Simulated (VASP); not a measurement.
## C: single point with PBE+D3(BJ)

C:

```
CELL_PARAMETERS angstrom
2.44420 0.00000 0.00000
-1.22210 2.11674 0.00000
0.00000 0.00000 3.54232
ATOMIC_POSITIONS crystal
C 0.34270 0.68541 0.00000
C 0.65730 0.31459 0.00000
```

This cell differs from its parent crystal: atoms displaced along a vibrational mode, the cell strained.

```yaml
Program: VASP 6.6.1
Task: single point
Functional: PBE
Dispersion: D3(BJ)
Potentials_or_basis: VASP PAW PBE potentials, release 64 (C)
Cutoff: 520 eV
k_mesh: 21 × 21 × 12
Occupations: gaussian, width 0.15 eV
Spin: no spin polarisation
Dipole_correction: no
Further_INCAR_settings: ALGO = Normal; EDIFF = 1e-06; NBANDS = 11
```

```yaml
Pressure: 10.8 GPa
Largest_force: 4.981 eV/Å
Band_gap_on_the_k_mesh: zero (bands 4 and 5 overlap by 0.14 eV)
Dispersion_energy_per_atom: -0.147 eV
```

Forces in eV/Å, atoms in the order of the input:
```
C    0.000 -4.981  0.000
C    0.000  4.981  0.000
```

Stress tensor (GPa, compression positive):
```
 5.69  0.00  0.00
 0.00 26.62  0.00
 0.00  0.00  0.05
```

Levels at points of the mesh, in eV from the Fermi level:
| k point | band 1 | band 2 | band 3 | band 4 | band 5 | band 6 | band 7 | band 8 |
| --- | --- | --- | --- | --- | --- | --- | --- | --- |
| (0.00, 0.00, 0.00) | -19.77 | -6.98 | -4.12 | -1.72 | 3.85 | 6.97 | 10.00 | 12.01 |
| (0.00, 0.00, 0.50) | -19.58 | -8.44 | -4.10 | -1.70 | 7.02 | 9.29 | 10.08 | 11.75 |

Wall time 64 s on 1 thread of Intel(R) Xeon(R) Platinum 8559C (Emerald Rapids) (shared host), peak memory 0.24 GiB.

Caveat: the cell differs from its parent crystal (atoms displaced along a vibrational mode, the cell strained); the stress differs along the axes, from 0 to 27 GPa; forces of over 1 eV/Å act on the atoms, so gaps and moduli don't describe the material at rest.
